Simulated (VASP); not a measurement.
# SiS2 (I-42d) in VASP: notebook

The runs below take SiS2 through single point, with PBEsol.

Everything below comes from runs of VASP 6.6.1. Logs are shortened: lines on timing, memory, paths and dates and some standing lists are left out, and cuts for length are marked.

**1. The cell of the first run**

The structure is tetragonal, space group I-42d (No. 122). Conventional cell: a = 5.500 Å, b = 5.500 Å, c = 8.608 Å, α = 90.00°, β = 90.00°, γ = 90.00°. Within 2.8 Å of Si (site symmetry -4) lie 4 S at 2.14 Å. Within 2.8 Å of S (site symmetry 2) lie 2 Si at 2.14 Å.

**2. Single point, PBEsol**

INCAR reads:

```
SYSTEM = SiS2
PREC = Accurate
ENCUT = 500
EDIFF = 1E-6
ISMEAR = 0
SIGMA = 0.02
LREAL = .False.
LASPH = .True.
NELM = 120
ALGO = Normal
ISIF = 2
LWAVE = .False.
LCHARG = .False.
GGA = PS
NBANDS = 25
GGA_COMPAT = .False.
```

KPOINTS reads:

```
Automatic mesh
0
Gamma
  6 6 6
  0 0 0
```

POSCAR reads:

```
SiS2
1.0
   -2.7500257108      2.7500257108      4.3041955899
    2.7500257108     -2.7500257108      4.3041955899
    2.7500257108      2.7500257108     -4.3041955899
Si S
2 4
Direct
    0.0000000000      0.0000000000      0.0000000000
    0.7500000000      0.2500000000      0.5000000000
    0.3750000000      0.3502909787      0.4752909787
    0.6497090213      0.1250000000      0.0247090213
    0.8750000000      0.8997090213      0.5247090213
    0.1002909787      0.6250000000      0.9752909787
```

Potentials or basis: VASP PAW PBE potentials, release 64 (Si, S).

On the command line:

```bash
cat potpaw_PBE.64/Si/POTCAR potpaw_PBE.64/S/POTCAR > POTCAR
mpirun -np 1 vasp_std > vasp.out
```

OUTCAR:

```text
SYSTEM = SiS2
   PREC = Accurate
   ENCUT = 500
   EDIFF = 1E-6
   ISMEAR = 0
   LREAL = .False.
   LASPH = .True.
   NELM = 120
   ISIF = 2
   GGA = PS

 ion  position               nearest neighbor table
   1  0.000  0.000  0.000-   3 2.14   4 2.14   5 2.14   6 2.14
   2  0.750  0.250  0.500-   3 2.14   4 2.14   5 2.14   6 2.14
   3  0.375  0.350  0.475-   1 2.14   2 2.14
   4  0.650  0.125  0.025-   1 2.14   2 2.14
   5  0.875  0.900  0.525-   1 2.14   2 2.14
   6  0.100  0.625  0.975-   1 2.14   2 2.14

  LATTYP: Found a body centered tetragonal cell.
 ALAT       =     5.5000514216
 C/A-ratio  =     1.5651473995

  Lattice vectors:

 A1 = (  -2.7500257108,   2.7500257108,   4.3041955899)
 A2 = (   2.7500257108,  -2.7500257108,   4.3041955899)
 A3 = (   2.7500257108,   2.7500257108,  -4.3041955899)

Analysis of symmetry for initial positions (statically):
=====================================================================
 Subroutine PRICEL returns:
 Original cell was already a primitive cell.

 Routine SETGRP: Setting up the symmetry group for a
 body centered tetragonal supercell.

 Subroutine GETGRP returns: Found  8 space group operations
 (whereof  4 operations were pure point group operations)
 out of a pool of 16 trial point group operations.

The static configuration has the point symmetry S_4 .
 The point group associated with its full space group is D_2d.

Analysis of symmetry for dynamics (positions and initial velocities):
=====================================================================
 Subroutine PRICEL returns:
 Original cell was already a primitive cell.

 Routine SETGRP: Setting up the symmetry group for a
 body centered tetragonal supercell.

 Subroutine GETGRP returns: Found  8 space group operations
 (whereof  4 operations were pure point group operations)
 out of a pool of 16 trial point group operations.

The dynamic configuration has the point symmetry S_4 .
 The point group associated with its full space group is D_2d.

 Subroutine INISYM returns: Found  8 space group operations
 (whereof  4 operations are pure point group operations),
 and found     1 'primitive' translations

----------------------------------------------------------------------------------------

                                     Primitive cell

  volume of cell :     130.2044

  direct lattice vectors                    reciprocal lattice vectors
    -2.750025711  2.750025711  4.304195590     0.000000000  0.181816482  0.116165725
     2.750025711 -2.750025711  4.304195590     0.181816482  0.000000000  0.116165725
     2.750025711  2.750025711 -4.304195590     0.181816482  0.181816482  0.000000000

  length of vectors
     5.800981167  5.800981167  5.800981167     0.215758450  0.215758450  0.257127335

  position of ions in fractional coordinates (direct lattice)
     0.000000000  0.000000000  0.000000000
     0.750000000  0.250000000  0.500000000
     0.375000000  0.350290979  0.475290979
     0.649709021  0.125000000  0.024709021
     0.875000000  0.899709021  0.524709021
     0.100290979  0.625000000  0.975290979

  ion indices of the primitive-cell ions
   primitive index   ion index
                 1           1
                 2           2
                 3           3
                 4           4
                 5           5
                 6           6

----------------------------------------------------------------------------------------

 KPOINTS: Automatic mesh

Automatic generation of k-mesh.
 Grid dimensions read from file:
 generate k-points for:    6    6    6

 Generating k-lattice:

  Cartesian coordinates                     Fractional coordinates (reciprocal lattice)
     0.000000000  0.030302747  0.019360954     0.166666667 -0.000000000  0.000000000
     0.030302747  0.000000000  0.019360954    -0.000000000  0.166666667  0.000000000
     0.030302747  0.030302747  0.000000000     0.000000000  0.000000000  0.166666667

  Length of vectors
     0.035959742  0.035959742  0.042854556

  Shift w.r.t. Gamma in fractional coordinates (k-lattice)
     0.000000000  0.000000000  0.000000000

 Subroutine IBZKPT returns following result:
 ===========================================

 Found     30 irreducible k-points:

 Following reciprocal coordinates:
            Coordinates               Weight
  0.000000  0.000000  0.000000      1.000000
  0.166667 -0.000000  0.000000      8.000000
  0.333333 -0.000000  0.000000      8.000000
  0.500000  0.000000  0.000000      4.000000
  0.166667  0.166667  0.000000      8.000000
  0.333333  0.166667  0.000000     16.000000
[... 16 lines left out ...]
 -0.333333 -0.333333  0.166667      8.000000
 -0.166667 -0.333333  0.166667      8.000000
 [... further k-points ...]
   k-points           NKPTS =     30   k-points in BZ     NKDIM =     30   number of bands    NBANDS=     25
   number of dos      NEDOS =    301   number of ions     NIONS =      6
   total plane-waves  NPLWV =  74088
   dimension x,y,z NGX =    42 NGY =   42 NGZ =   42
   dimension x,y,z NGXF=    84 NGYF=   84 NGZF=   84
   ions per type =               2   4
   NGX,Y,Z   is equivalent  to a cutoff of  12.04, 12.04, 12.04 a.u.
   NGXF,Y,Z  is equivalent  to a cutoff of  24.07, 24.07, 24.07 a.u.
 SYSTEM =  SiS2
   PREC   = accura    normal or accurate (medium, high low for compatibility)
   ISTART =      0    job   : 0-new  1-cont  2-samecut
   ICHARG =      2    charge: 1-file 2-atom 10-const
   ISPIN  =      1    spin polarized calculation?
   LNONCOLLINEAR =      F non collinear calculations
   LSORBIT =      F    spin-orbit coupling
   LASPH  =      T    aspherical Exc in radial PAW
   ENCUT  =  500.0 eV  36.75 Ry    6.06 a.u.  10.58 10.58 10.58*2*pi/ulx,y,z
   NELM   =    120;   NELMIN=  2; NELMDL= -5     # of ELM steps
   EDIFF  = 0.1E-05   stopping-criterion for ELM
   LREAL  =      F    real-space projection
   EDIFFG = 0.1E-04   stopping-criterion for IOM
   NSW    =      0    number of steps for IOM
   IBRION =     -1    ionic relax: 0-MD 1-quasi-New 2-CG
   NFREE  =      0    steps in history (QN), initial steepest desc. (CG)
   ISIF   =      2    stress and relaxation
   ISYM   =      2    0-nonsym 1-usesym 2-fastsym
   POTIM  = 0.5000    time-step for ionic-motion
   TEBEG  =    0.0;   TEEND  =   0.0 temperature during run
   PSTRESS=    0.0 pullay stress
   NELECT =      32.0000    total number of electrons
   NUPDOWN=      -1.0000    fix difference up-down
   EMIN   =  10.00;   EMAX   =-10.00  energy-range for DOS
   EFERMI =   0.00;   METHOD = LEGACY
   ISMEAR =     0;   SIGMA  =   0.02  broadening in eV -4-tet -1-fermi 0-gaus
   EFERMI_NEDOS =   21; number of points for ismear=-14 and -15
   IALGO  =     38    algorithm
   IMIX   =      4    mixing-type and parameters
     AMIX     =   0.40;   BMIX     =  1.00
     AMIX_MAG =   1.60;   BMIX_MAG =  1.00
  volume/ion in A,a.u.               =      21.70       146.44
  Fermi-wavevector in a.u.,A,eV,Ry     =   1.025454  1.937828 14.307296  1.051557
  Thomas-Fermi vector in A             =   2.159295
   LORBIT       =      0    0 simple, 1 ext, 2 COOP (PROOUT), +10 PAW based schemes
   GGA     = PS    functional components
   LHFCALC =     F    Hartree Fock is set to
   AEXX    =    0.0000 exact exchange contribution
   IVDW    =     0    specifies the selected vdW correction
   LEPSILON=     F    determine dielectric tensor
   LRPA    =     F    only Hartree local field effects (RPA)
 non-spin polarized calculation
 Gauss-broadening in eV      SIGMA  =   0.02
  energy-cutoff  :      500.00
  volume of cell :      130.20
 maximum number of plane-waves:      3327
   NGX = 21   NGY = 21   NGZ = 21

 number of electron      31.9999998 magnetization

 Free energy of the ion-electron system (eV)
  ---------------------------------------------------
  ext. energy  EPLUGINS =         0.00000000
  ---------------------------------------------------
  free energy    TOTEN  =       -32.95731879 eV

  energy without entropy =      -32.95731879  energy(sigma->0) =      -32.95731879

 E-fermi :   3.0690     XC(G=0):  -9.1570

 val. band max:        2.9636377605   @ k =  -0.3333   0.3333   0.3333
 cond. band min:       5.8828786274   @ k =   0.0000   0.0000   0.0000
 fundamental gap:      2.9192408669
 Fermi energy:         3.0689960124

 k-point     1 :       0.0000    0.0000    0.0000
  band No.  band energies     occupation
      1     -11.2932      2.00000
      2      -8.8814      2.00000
      3      -8.8814      2.00000
      4      -8.3461      2.00000
      5      -5.3565      2.00000
      6      -1.9505      2.00000
[... 17 lines left out ...]
     24      10.4285      0.00000
     25      10.9220      0.00000

 k-point     2 :       0.1667   -0.0000    0.0000
  band No.  band energies     occupation
      1     -11.1890      2.00000
      2      -9.0196      2.00000
      3      -8.9109      2.00000
      4      -8.4598      2.00000
      5      -5.1657      2.00000
      6      -2.2517      2.00000
[... 17 lines left out ...]
     24      10.3595      0.00000
     25      10.9257      0.00000

 k-point     3 :       0.3333   -0.0000    0.0000
  band No.  band energies     occupation
      1     -10.9147      2.00000
      2      -9.4246      2.00000
      3      -8.9470      2.00000
      4      -8.6159      2.00000
      5      -4.7929      2.00000
      6      -2.5356      2.00000
[... 552 lines left out ...]
 k-point    23 :      -0.3333   -0.3333    0.1667
  band No.  band energies     occupation
      1     -10.6797      2.00000
      2      -9.5891      2.00000
      3      -9.0059      2.00000
      4      -8.8896      2.00000
      5      -4.3082      2.00000
      6      -2.9532      2.00000
[... 17 lines left out ...]
     24      10.2855      0.00000
     25      10.7653      0.00000

 k-point    24 :      -0.1667   -0.3333    0.1667
  band No.  band energies     occupation
      1     -10.9388      2.00000
      2      -9.2574      2.00000
      3      -8.9446      2.00000
      4      -8.8153      2.00000
      5      -4.6730      2.00000
      6      -2.5941      2.00000
[... 17 lines left out ...]
     24      10.3334      0.00000
     25      10.8368      0.00000

 [... further k-points ...]

------------------------ aborting loop because EDIFF is reached ----------------------------------------

  FORCE on cell =-STRESS in cart. coord.  units (eV):
  Direction    XX          YY          ZZ          XY          YZ          ZX
  --------------------------------------------------------------------------------------
  -------------------------------------------------------------------------------------
  Total       -0.0874335     -0.0874335     -0.0515966      0.0000000      0.0000000      0.0000000
  in kB       -1.0758782     -1.0758782     -0.6349016      0.0000000      0.0000000      0.0000000
  external PRESSURE =      -0.9288860 kB  Pullay stress =       0.0000000 kB

 VOLUME and BASIS-vectors are now :
 -----------------------------------------------------------------------------
  energy-cutoff  :      500.00
  volume of cell :      130.20
      direct lattice vectors                 reciprocal lattice vectors
    -2.750025711  2.750025711  4.304195590     0.000000000  0.181816482  0.116165725
     2.750025711 -2.750025711  4.304195590     0.181816482  0.000000000  0.116165725
     2.750025711  2.750025711 -4.304195590     0.181816482  0.181816482  0.000000000

 POSITION                                       TOTAL-FORCE (eV/Angst)
 -----------------------------------------------------------------------------------
      0.00000      0.00000      0.00000        -0.000000     -0.000000      0.000000
     -0.00000      2.75003      2.15210        -0.000000     -0.000000      0.000000
      1.23911      1.37501      1.07605        -0.011509     -0.000000     -0.000000
     -1.37501      1.51091      3.22815        -0.000000      0.011509      0.000000
      1.51091      1.37501      5.38024         0.011509     -0.000000      0.000000
      4.12504      1.23911     -1.07605         0.000000     -0.011509     -0.000000
 -----------------------------------------------------------------------------------
    total drift:                                0.000000      0.000000      0.000000

  FREE ENERGIE OF THE ION-ELECTRON SYSTEM (eV)
  ---------------------------------------------------
  free  energy   TOTEN  =       -32.9573187910 eV

  energy  without entropy=      -32.9573187910  energy(sigma->0) =      -32.95731879
```

It took 2.4 min on 1 thread of AMD EPYC 7R13, shared host; peak memory 0.25 GiB.

What came out:

| Item | Value |
| --- | --- |
| Free energy | -32.9573 eV |
| Pressure | -0.1 GPa |
| Largest force | 0.012 eV/Å |
| Band gap on the k mesh | 2.92 eV (least direct gap 3.02 eV) |

Forces on the atoms (eV/Å):
```
Si   0.000  0.000  0.000
Si   0.000  0.000  0.000
S   -0.012  0.000  0.000
S    0.000  0.012  0.000
S    0.012  0.000  0.000
S    0.000 -0.012  0.000
```

Levels at points of the mesh, in eV from the valence-band top:
| k point | band 13 | band 14 | band 15 | band 16 | band 17 | band 18 | band 19 | band 20 |
| --- | --- | --- | --- | --- | --- | --- | --- | --- |
| (0.00, 0.00, 0.00) | -1.54 | -0.48 | -0.48 | -0.10 | 2.92 | 4.02 | 4.12 | 5.65 |
| (0.50, 0.00, 0.00) | -1.06 | -1.02 | -0.33 | -0.29 | 3.69 | 4.43 | 4.52 | 4.86 |
| (0.50, 0.50, 0.00) | -0.82 | -0.82 | -0.21 | -0.21 | 3.70 | 3.70 | 4.46 | 4.46 |
| (0.50, 0.50, 0.50) | -1.87 | -1.87 | -0.24 | -0.24 | 3.35 | 3.35 | 3.45 | 3.45 |

Caveat: the PAW data sets were made with another functional, which shifts forces and pressure a little. As with any semilocal functional, this PBEsol gap is likely too small.

**3. Single point, PBEsol (22.35 Å³/atom)**

This run uses another cell than the first one, of 22.35 Å³/atom.

INCAR reads:

```
SYSTEM = SiS2
PREC = Accurate
ENCUT = 500
EDIFF = 1E-6
ISMEAR = 0
SIGMA = 0.02
LREAL = .FALSE.
LASPH = .TRUE.
NELM = 120
ALGO = Normal
ISIF = 2
LWAVE = .FALSE.
LCHARG = .TRUE.
GGA = PS
LELF = .TRUE.
LVHAR = .TRUE.
NBANDS = 25
GGA_COMPAT = .FALSE.
```

KPOINTS reads:

```
Automatic mesh
0
G
  6 6 6
  0 0 0
```

POSCAR reads:

```
SiS2
1.0
   -2.7847411986      2.7847411986      4.3234759879
    2.7847411986     -2.7847411986      4.3234759879
    2.7847411986      2.7847411986     -4.3234759879
Si S
2 4
Direct
    0.0000000000      0.0000000000      0.0000000000
    0.7500000000      0.2500000000      0.5000000000
    0.3750000000      0.3444765017      0.4694765017
    0.6555234983      0.1250000000      0.0305234983
    0.8750000000      0.9055234983      0.5305234983
    0.0944765017      0.6250000000      0.9694765017
```

Potentials or basis: VASP PAW PBE potentials, release 64 (Si, S).

On the command line:

```bash
cat potpaw_PBE.64/Si/POTCAR potpaw_PBE.64/S/POTCAR > POTCAR
mpirun -np 1 vasp_std > vasp.out
```

Wall time 3.9 min (1 thread of AMD EPYC 7R13, shared host); peak memory 0.3 GiB.

Results (log left out):

| Item | Value |
| --- | --- |
| Free energy | -32.9483 eV |
| Pressure | -0.8 GPa |
| Largest force | 0.007 eV/Å |
| Band gap on the k mesh | 3.06 eV (least direct gap 3.18 eV) |

Forces on the atoms (eV/Å):
```
Si   0.000  0.000  0.000
Si   0.000  0.000  0.000
S   -0.007  0.000  0.000
S    0.000  0.007  0.000
S    0.007  0.000  0.000
S    0.000 -0.007  0.000
```

Levels at points of the mesh, in eV from the valence-band top:
```tsv
k point	band 14	band 15	band 16	band 17	band 18	band 19
(0.00, 0.00, 0.00)	-0.49	-0.49	-0.12	3.06	4.06	4.21
(0.50, 0.00, 0.00)	-0.96	-0.31	-0.25	3.68	4.38	4.53
(0.50, 0.50, 0.00)	-0.76	-0.22	-0.22	3.71	3.71	4.56
(0.50, 0.50, 0.50)	-1.86	-0.18	-0.18	3.42	3.42	3.56
```

Caveat: the PAW data sets were made with another functional, which shifts forces and pressure a little.

**4. Single point, PBEsol (23.00 Å³/atom)**

This run uses another cell than the first one, of 23.00 Å³/atom.

INCAR reads:

```
ALGO     = Normal         # electronic algorithm
EDIFF    = 1E-6           # SCF threshold, eV
ENCUT    = 500            # plane-wave cutoff, eV
GGA      = PS             # functional
GGA_COMPAT= F            
ISIF     = 2              # what is computed and relaxed
ISMEAR   = 0              # smearing method
LASPH    = T              # aspherical terms in the spheres
LCHARG   = F              # write CHGCAR
LREAL    = F              # projectors in reciprocal space
LWAVE    = F              # write WAVECAR
NBANDS   = 25             # bands
NELM     = 120            # most SCF steps
PREC     = Accurate       # precision mode
SIGMA    = 0.02           # smearing width, eV
```

KPOINTS reads:

```
k-points
0
Gamma
  6 6 6
```

POSCAR reads:

```
SiS2
1.0
   -2.8229311072      2.8229311072      4.3298296785
    2.8229311072     -2.8229311072      4.3298296785
    2.8229311072      2.8229311072     -4.3298296785
Si S
2 4
Direct
    0.0000000000      0.0000000000      0.0000000000
    0.7500000000      0.2500000000      0.5000000000
    0.3750000000      0.3385118611      0.4635118611
    0.6614881389      0.1250000000      0.0364881389
    0.8750000000      0.9114881389      0.5364881389
    0.0885118611      0.6250000000      0.9635118611
```

On the command line:

```bash
cat potpaw_PBE.64/Si/POTCAR potpaw_PBE.64/S/POTCAR > POTCAR
mpirun -np 1 vasp_std > vasp.out
```

It took 4 min on 1 thread of AMD EPYC 7R13, shared host; peak memory 0.31 GiB.

The run converged. Its results:

| Quantity | Value |
| --- | --- |
| Free energy | -32.9236 eV |
| Pressure | -1.4 GPa |
| Largest force | 0.004 eV/Å |
| Band gap on the k mesh | 3.19 eV (least direct gap 3.33 eV) |

Forces on the atoms (eV/Å):
```
Si   0.000  0.000  0.000
Si   0.000  0.000  0.000
S   -0.004  0.000  0.000
S    0.000  0.004  0.000
S    0.004  0.000  0.000
S    0.000 -0.004  0.000
```

Stress tensor (GPa, compression positive):
```
-1.36  0.00  0.00
 0.00 -1.36  0.00
 0.00  0.00 -1.47
```

Levels at points of the mesh, in eV from the valence-band top:
```
           k point  band 12  band 13  band 14  band 15  band 16  band 17  band 18  band 19  band 20  band 21
(0.00, 0.00, 0.00)    -1.29    -1.29    -0.51    -0.51    -0.14     3.19     4.01     4.39     5.57     5.57
(0.50, 0.00, 0.00)    -2.09    -0.98    -0.90    -0.30    -0.21     3.67     4.33     4.55     4.82     6.03
(0.50, 0.50, 0.00)    -1.79    -0.71    -0.71    -0.23    -0.23     3.72     3.72     4.64     4.64     5.24
(0.50, 0.50, 0.50)    -1.90    -1.84    -1.84    -0.13    -0.13     3.49     3.49     3.67     3.67     5.87
```

Caveat: the PAW data sets were made with another functional, which shifts forces and pressure a little. A k mesh can miss the band edges.

(Continued in part 2 of 2.)
